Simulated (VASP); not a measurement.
# GaAs (Imm2) in VASP: relaxation of the atoms with LDA

Aim: the relaxation of the atoms of GaAs with LDA.

Program: VASP 6.6.1. These are calculated values, not measurements. Logs are shortened: lines on timing, memory, paths and dates and some standing lists are left out, and cuts for length are marked.

## 1. The cell of the first run

It takes space group Imm2 (No. 44, orthorhombic). The conventional cell has a = 3.922 Å, b = 3.964 Å, c = 5.627 Å, α = 90.00°, β = 90.00°, γ = 90.00°. Within 3.2 Å of Ga (site symmetry mm2) lie 4 As at 2.42 to 2.43 Å. As (site symmetry mm2) has 4 Ga at 2.42 to 2.43 Å within 3.2 Å.

## 2. Relaxation of the atoms, LDA (strained cell)

Contents of INCAR:

```
SYSTEM = GaAs
PREC = Accurate ; ENCUT = 450
EDIFF = 1E-7 ; ISMEAR = 0
SIGMA = 0.01 ; LREAL = .FALSE.
LASPH = .TRUE. ; NELM = 120
ALGO = Normal ; ISIF = 2
LWAVE = .FALSE. ; LCHARG = .FALSE.
IBRION = 2 ; NSW = 60
EDIFFG = -0.002 ; GGA_COMPAT = .FALSE.
NELMIN = 4
```

Contents of KPOINTS:

```
regular mesh
0
G
  10 10 10
  0 0 0
```

Contents of POSCAR:

```
GaAs
1.0
   -0.0147550149      2.7880180233      2.8136560948
    2.7880180233     -0.0147550149      2.8136560948
    2.7732630084      2.7732630084      0.0000000000
Ga As
1 1
Direct
   -0.0007913501     -0.0007913501      0.0007913501
    0.2507913501      0.2507913501      0.2492086499
```

Potentials or basis: VASP PAW LDA potentials, release 64 (Ga_d, As).

The run is started by

```sh
$ cat potpaw_LDA.64/Ga_d/POTCAR potpaw_LDA.64/As/POTCAR > POTCAR
$ mpirun -np 1 vasp_std > vasp.out
```

OUTCAR:

```text
SYSTEM = GaAs
   PREC = Accurate
   ENCUT = 450
   EDIFF = 1E-7
   ISMEAR = 0
   LREAL = .FALSE.
   LASPH = .TRUE.
   NELM = 120
   ISIF = 2
   IBRION = 2
   NSW = 60
   EDIFFG = -0.002
   NELMIN = 4

 ion  position               nearest neighbor table
   1  0.999  0.999  0.001-   2 2.42   2 2.42   2 2.43   2 2.43
   2  0.251  0.251  0.249-   1 2.42   1 2.42   1 2.43   1 2.43

  LATTYP: Found a body centered orthorhombic cell.
 ALAT       =     3.9219861585
 B/A-ratio  =     1.0106409056
 C/A-ratio  =     1.4348118433

  Lattice vectors:

 A1 = (   0.0147550149,  -2.7880180233,  -2.8136560948)
 A2 = (  -0.0147550149,   2.7880180233,  -2.8136560948)
 A3 = (   2.7880180233,  -0.0147550149,   2.8136560948)

Analysis of symmetry for initial positions (statically):
=====================================================================
 Subroutine PRICEL returns:
 Original cell was already a primitive cell.

 Routine SETGRP: Setting up the symmetry group for a
 body centered orthorhombic supercell.

 Subroutine GETGRP returns: Found  4 space group operations
 (whereof  4 operations were pure point group operations)
 out of a pool of  8 trial point group operations.

The static configuration has the point symmetry C_2v.

Analysis of symmetry for dynamics (positions and initial velocities):
=====================================================================
 Subroutine PRICEL returns:
 Original cell was already a primitive cell.

 Routine SETGRP: Setting up the symmetry group for a
 body centered orthorhombic supercell.

 Subroutine GETGRP returns: Found  4 space group operations
 (whereof  4 operations were pure point group operations)
 out of a pool of  8 trial point group operations.

The dynamic configuration has the point symmetry C_2v.

 Subroutine INISYM returns: Found  4 space group operations
 (whereof  4 operations are pure point group operations),
 and found     1 'primitive' translations

----------------------------------------------------------------------------------------

                                     Primitive cell

[... 153 lines left out ...]
  energy-cutoff  :      450.00
  volume of cell :       43.74
      direct lattice vectors                 reciprocal lattice vectors
    -0.014755015  2.788018023  2.813656095    -0.178394752  0.178394752  0.177704731
     2.788018023 -0.014755015  2.813656095     0.178394752 -0.178394752  0.177704731
     2.773263008  2.773263008  0.000000000     0.180293033  0.180293033 -0.177704731

 POSITION                                       TOTAL-FORCE (eV/Angst)
 -----------------------------------------------------------------------------------
      2.77326      2.77326      5.62286        -0.000000     -0.000000      0.003471
      1.38663      1.38663      1.41128         0.000000      0.000000     -0.003471
 -----------------------------------------------------------------------------------
    total drift:                                0.000001      0.000001      0.000398

  FREE ENERGIE OF THE ION-ELECTRON SYSTEM (eV)
  ---------------------------------------------------
  free  energy   TOTEN  =        -9.6383904422 eV

  energy  without entropy=       -9.6383904422  energy(sigma->0) =       -9.63839044

--------------------------------------- Ionic step        2  -------------------------------------------

 number of electron      17.9999989 magnetization

 Free energy of the ion-electron system (eV)
  ---------------------------------------------------
  ext. energy  EPLUGINS =         0.00000000
  ---------------------------------------------------
  free energy    TOTEN  =        -9.63839108 eV

  energy without entropy =       -9.63839108  energy(sigma->0) =       -9.63839108

 E-fermi :   4.2458     XC(G=0): -10.0560

 val. band max:        4.1786715984   @ k =   0.0000   0.0000   0.0000
 cond. band min:       4.6893814479   @ k =   0.0000   0.0000   0.0000
 fundamental gap:      0.5107098494
 Fermi energy:         4.2457806614

 k-point     1 :       0.0000    0.0000    0.0000
  band No.  band energies     occupation
      1     -10.8770      2.00000
      2     -10.8748      2.00000
      3     -10.8747      2.00000
      4     -10.7898      2.00000
      5     -10.7888      2.00000
      6      -8.8861      2.00000
      7       4.0767      2.00000
      8       4.0885      2.00000
      9       4.1787      2.00000
     10       4.6894      0.00000
     11       7.7307      0.00000
     12       7.8172      0.00000
     13       7.8478      0.00000
[... 354 lines left out ...]
  band No.  band energies     occupation
      1     -10.9754      2.00000
      2     -10.8348      2.00000
      3     -10.8342      2.00000
      4     -10.8081      2.00000
      5     -10.7797      2.00000
      6      -7.0815      2.00000
      7      -1.7294      2.00000
      8       1.3728      2.00000
      9       1.8571      2.00000
     10       5.9178      0.00000
     11       6.8711      0.00000
     12      11.4547      0.00000
     13      12.1390      0.00000

 [... further k-points ...]

------------------------ aborting loop because EDIFF is reached ----------------------------------------

  FORCE on cell =-STRESS in cart. coord.  units (eV):
  Direction    XX          YY          ZZ          XY          YZ          ZX
  --------------------------------------------------------------------------------------
  -------------------------------------------------------------------------------------
  Total        0.2327182      0.2327182      0.0687340      0.1722898      0.0000000      0.0000000
  in kB        8.5243424      8.5243424      2.5176907      6.3108816      0.0000000      0.0000000
  external PRESSURE =       6.5221252 kB  Pullay stress =       0.0000000 kB

 VOLUME and BASIS-vectors are now :
 -----------------------------------------------------------------------------
  energy-cutoff  :      450.00
  volume of cell :       43.74
      direct lattice vectors                 reciprocal lattice vectors
    -0.014755015  2.788018023  2.813656095    -0.178394752  0.178394752  0.177704731
     2.788018023 -0.014755015  2.813656095     0.178394752 -0.178394752  0.177704731
     2.773263008  2.773263008  0.000000000     0.180293033  0.180293033 -0.177704731

 POSITION                                       TOTAL-FORCE (eV/Angst)
 -----------------------------------------------------------------------------------
      2.77326      2.77326      5.62303         0.000000      0.000000      0.000019
      1.38663      1.38663      1.41111        -0.000000     -0.000000     -0.000019
 -----------------------------------------------------------------------------------
    total drift:                                0.000001      0.000001      0.000157

  FREE ENERGIE OF THE ION-ELECTRON SYSTEM (eV)
  ---------------------------------------------------
  free  energy   TOTEN  =        -9.6383910846 eV

  energy  without entropy=       -9.6383910846  energy(sigma->0) =       -9.63839108

 reached required accuracy - stopping structural energy minimisation
```

OSZICAR:

```text
N       E                     dE             d eps       ncg     rms          rms(c)
DAV:   1     0.759222133781E+02    0.75922E+02   -0.87229E+03  4526   0.178E+03
DAV:   2    -0.391536618887E+01   -0.79838E+02   -0.77001E+02  4881   0.308E+02
DAV:   3    -0.977484891337E+01   -0.58595E+01   -0.58307E+01  5556   0.725E+01
DAV:   4    -0.987377035691E+01   -0.98921E-01   -0.98881E-01  5050   0.105E+01
DAV:   5    -0.987556493830E+01   -0.17946E-02   -0.17945E-02  5459   0.124E+00    0.310E+00
DAV:   6    -0.968492270720E+01    0.19064E+00   -0.27085E-01  6867   0.103E+01    0.182E+00
DAV:   7    -0.964147994893E+01    0.43443E-01   -0.79041E-02  5667   0.234E+00    0.523E-01
DAV:   8    -0.963841938389E+01    0.30606E-02   -0.99147E-03  5126   0.131E+00    0.111E-01
DAV:   9    -0.963838294273E+01    0.36441E-04   -0.79991E-04  5394   0.353E-01    0.432E-02
DAV:  10    -0.963838576792E+01   -0.28252E-05   -0.43524E-05  6318   0.881E-02    0.228E-02
DAV:  11    -0.963839056371E+01   -0.47958E-05   -0.70682E-06  5106   0.438E-02    0.208E-03
DAV:  12    -0.963839043902E+01    0.12469E-06   -0.53499E-07  5056   0.111E-02    0.134E-03
DAV:  13    -0.963839044223E+01   -0.32114E-08   -0.73539E-08  2993   0.262E-03
   1 F= -.96383904E+01 E0= -.96383904E+01  d E =-.963839E+01
       N       E                     dE             d eps       ncg     rms          rms(c)
DAV:   1    -0.963839084204E+01   -0.40302E-06   -0.12221E-04  4986   0.908E-02    0.112E-03
DAV:   2    -0.963839108514E+01   -0.24310E-06   -0.25527E-06  5253   0.158E-02    0.474E-04
DAV:   3    -0.963839108536E+01   -0.21737E-09   -0.37833E-08  2822   0.223E-03    0.267E-04
DAV:   4    -0.963839108456E+01    0.80217E-09   -0.10246E-08  2288   0.124E-03
   2 F= -.96383911E+01 E0= -.96383911E+01  d E =-.642323E-06
```

Run time: 2.6 min. Hardware: 1 thread of Intel Xeon 8259CL, shared host; peak memory 0.21 GiB.

What came out:

```
Free energy               : -9.6384 eV
Energy gained by relaxing : 0.0 meV/atom
Ionic steps               : 2
Pressure after relaxing   : 0.7 GPa
Band gap on the k mesh    : 0.51 eV
```

Final structure:
```xyz
2
Lattice="-0.0148 2.7880 2.8137 2.7880 -0.0148 2.8137 2.7733 2.7733 0.0000" Properties=species:S:1:pos:R:3 pbc="T T T"
Ga    2.7733    2.7733    5.6230
As    1.3866    1.3866    1.4111
```

Levels at points of the mesh, in eV from the valence-band top:
```tsv
k point	band 7	band 8	band 9	band 10	band 11	band 12
(0.00, 0.00, 0.00)	-0.10	-0.09	0.00	0.51	3.55	3.64
(0.50, 0.00, 0.00)	-6.95	-1.29	-1.18	0.94	4.51	4.60
(0.50, 0.50, 0.00)	-7.13	-2.89	-2.76	1.23	1.56	10.21
(0.00, 0.00, 0.50)	-6.92	-1.31	-1.27	0.84	4.48	4.52
(0.50, 0.00, 0.50)	-7.07	-2.89	-2.89	1.20	1.44	10.20
```

Caveat: the cell differs from its parent crystal (strained cell); semilocal functionals underestimate gaps, and a narrow one can read as zero. A k mesh can miss the band edges.
